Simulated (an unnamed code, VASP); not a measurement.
# ZrS: VASP beside the unnamed code

```xyz
2
Lattice="0.0000 2.6223 2.6436 2.4843 0.0000 2.6436 2.4843 2.6223 0.0000" Properties=species:S:1:pos:R:3 pbc="T T T"
Zr    0.0000    0.0000    0.0000
S     2.4843    2.6223    2.6436
```

Change from the starting cell: strain +e along x and -e along y -0.0267, strain +e along z and -e/2 along x and y +0.0233.

Alike in both runs: task single point; functional PBEsol; k mesh 16 × 16 × 16; occupations gaussian, width 0.15 eV; no spin polarisation.

|  | VASP | unnamed code |
| --- | --- | --- |
| version | VASP 6.6.1 | unnamed code |
| potentials or method | VASP PAW PBE potentials, release 64 (Zr_sv, S) | scalar-relativistic, plane waves, PAW |
| plane-wave cutoff (eV) | 520 | 420 |
| valence electrons in the cell | 18 | 18 |

|  | VASP | unnamed code | unnamed code less VASP |
| --- | --- | --- | --- |
| gap on the k mesh at the Fermi level (eV) | none | none | - |
| pressure (GPa) | 1.8 | 1.6 | -0.20 |
| traceless stress, the component that is largest in VASP (GPa) | 13.55 | 13.47 | -0.074 |

VASP's potentials were made for PBE, not for PBEsol, and the unnamed code warns of the same on its side. A gap of «none» marks a metal or a gap that the smearing closes. The functional is the same, so the differences come from potentials, cutoffs and numerics.

Time and hardware:

- unnamed code: 36 s of wall time on 1 thread of an Arm Neoverse N1, started by `dft run input.yaml --threads 1 --pin off --max-ram 2048MiB --backend cpu --events-out ev --progress --plain --runs-dir out`.

Each time is that of a single run on a host shared with other jobs, which can slow it. A time includes anything else that the run computed. The unnamed code was a development build.
